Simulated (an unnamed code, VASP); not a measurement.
**CuO: VASP beside the unnamed code**

INCAR

```
SYSTEM = CuO
ALGO = Normal ; EDIFF = 1E-6
ENCUT = 1340 ; GGA = PS
GGA_COMPAT = .FALSE. ; ISIF = 2
ISMEAR = -1 ; LASPH = .TRUE.
LCHARG = .FALSE. ; LREAL = .FALSE.
LWAVE = .FALSE. ; NBANDS = 33
NELM = 120 ; PREC = Accurate
SIGMA = 0.05
```

File KPOINTS:

```
k-points
0
G
  8 8 5
  0 0 0
```

The input POSCAR:

```
CuO
1.0
    1.9113292800     -2.0674080000      0.0000000000
    1.9113292800      2.0674080000      0.0000000000
    0.0000000000      0.0000000000      5.1559280000
Cu O
2 2
Direct
    0.5000000000      0.0000000000      0.0000000000
    0.0000000000      0.5000000000      0.5000000000
    0.5000000000      0.5000000000      0.2500000000
    0.5000000000      0.5000000000      0.7500000000
```

File input.yaml:

```yaml
crystal:
  lattice:
    - [1.91132928, -2.067408, 0.0]
    - [1.91132928, 2.067408, 0.0]
    - [0.0, 0.0, 5.155928]
  atoms:
    - { symbol: Cu, position: [0.5, 0.0, 0.0] }
    - { symbol: Cu, position: [0.0, 0.5, 0.5] }
    - { symbol: O, position: [0.5, 0.5, 0.25] }
    - { symbol: O, position: [0.5, 0.5, 0.75] }
hamiltonian:
  xc: pbesol
  pseudopotentials: { kind: paw }
kpoints:
  mp_grid: { grid: [8, 8, 5] }
  band_path:
    path:
      - [[0.0, 0.0, 0.0], [0.463677429, 0.463677429, 0.0], [0.0, 0.5, 0.0], [0.0, 0.5, 0.5], [0.463677429, 0.463677429, 0.5], [0.0, 0.0, 0.5], [0.0, 0.0, 0.0], [-0.5, 0.5, 0.0], [-0.463677429, 0.536322571, 0.0], [-0.463677429, 0.536322571, 0.5], [-0.5, 0.5, 0.5], [-0.5, 0.5, 0.0]]
      - [[0.0, 0.0, 0.5], [-0.5, 0.5, 0.5]]
    npoints: 14
scf:
  occupations: { method: fermi_dirac, width: 0.05 }
  n_extra_bands: 10
output:
  forces: true
  stress: true
  eigenvalues: true
  fatbands: true
```

Alike in both runs: functional PBEsol; k mesh 8 × 8 × 5; occupations fermi-dirac, width 0.05 eV; no spin polarisation.

|  | VASP | unnamed code |
| --- | --- | --- |
| version | VASP 6.6.1 | unnamed code |
| potentials or method | VASP PAW PBE potentials, release 64 (Cu_sv_GW, O_h) | unnamed-code PAW |
| plane-wave cutoff (eV) | 1340 | 420 |
| valence electrons in the cell | 50 | 50 |
| task | single point | band structure |

The unnamed code gave:

- gap on the k mesh at the Fermi level (eV): none
- pressure (GPa): 6.2
- traceless stress, the component that is largest in VASP (GPa): -2.15

Q: Estimate VASP's values.

A: gap on the k mesh at the Fermi level (eV): none; pressure (GPa): 5.9; traceless stress, the component that is largest in VASP (GPa): -2.08.

VASP's potentials were made for PBE, not for PBEsol. A gap of «none» marks a metal or a gap that the smearing closes. With one functional, cell and mesh, what is left measures potentials, basis and numerics.

Time and hardware:

|  | VASP | unnamed code |
| --- | --- | --- |
| wall time | not given | 19 s |
| run on | 1 core | 2 threads |
| processor | Intel Xeon Platinum 8375C (Ice Lake) | Intel Xeon at 2.5 GHz (Skylake/Cascade Lake) |
| launch command | `mpirun -np 1 vasp_std > vasp.out` | `dft run input.yaml --threads 2 --pin off --max-ram 5632MiB --backend cpu --events-out ev --progress --plain --runs-dir out` |

Each run was timed once on a shared host, so it is rough. A run may also have computed things that aren't shown. The unnamed code was a development build. These times show the scale of the cost.
